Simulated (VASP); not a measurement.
Here is a VASP 6.6.1 calculation.

File INCAR:

```
PREC = Accurate
ENCUT = 520
EDIFF = 1E-6
ISMEAR = 0
SIGMA = 0.15
LREAL = False
LASPH = True
NELM = 80
ALGO = Fast
ISIF = 2
LWAVE = False
LCHARG = True
GGA = PE
LELF = True
LVHAR = True
NBANDS = 37
```

File KPOINTS:

```
regular mesh
0
Gamma
  15 15 4
```

Contents of POSCAR:

```
TiB2
1.0
   -1.5160209380     -2.6258252899      0.0000000000
    1.5160209380     -2.6258252899      0.0000000000
    0.0000000000      0.0000000000     11.1702647790
Ti B
3 6
Direct
    0.0000000000      0.0000000000      0.7935575732
    0.0000000000      0.0000000000      0.2164142992
    0.0000000000      0.0000000000      0.5049859362
    0.6666666667      0.6666666667      0.0721284807
    0.6666666667      0.6666666667      0.3607001177
    0.6666666667      0.6666666667      0.6492717547
    0.3333333333      0.3333333333      0.0721284807
    0.3333333333      0.3333333333      0.3607001177
    0.3333333333      0.3333333333      0.6492717547
```

Potentials or basis: VASP PAW PBE potentials, release 64 (Ti_sv, B).

Launch:

```bash
$ cat potpaw_PBE.64/Ti_sv/POTCAR potpaw_PBE.64/B/POTCAR > POTCAR
$ mpirun -np 1 vasp_std > vasp.out
```

**Question.** What does it give for the band gap on the k mesh?

**Answer.** Zero (bands 27 and 28 overlap by 0.57 eV).

**Question.** Predict the pressure.

**Answer.** -5.6 GPa.

Stress tensor (GPa, compression positive):
```
 -1.69   0.00   0.00
  0.00  -1.69   0.00
  0.00   0.00 -13.56
```

Caveat: the stress differs along the axes, from -14 to -2 GPa; forces of over 1 eV/Å act on the atoms, so gaps and moduli don't describe the material at rest.

The PBE single point behind this (9 atoms in its input) needed 21 min on one MPI rank of virtual AMD Turin. The host was shared, so the time is rough.
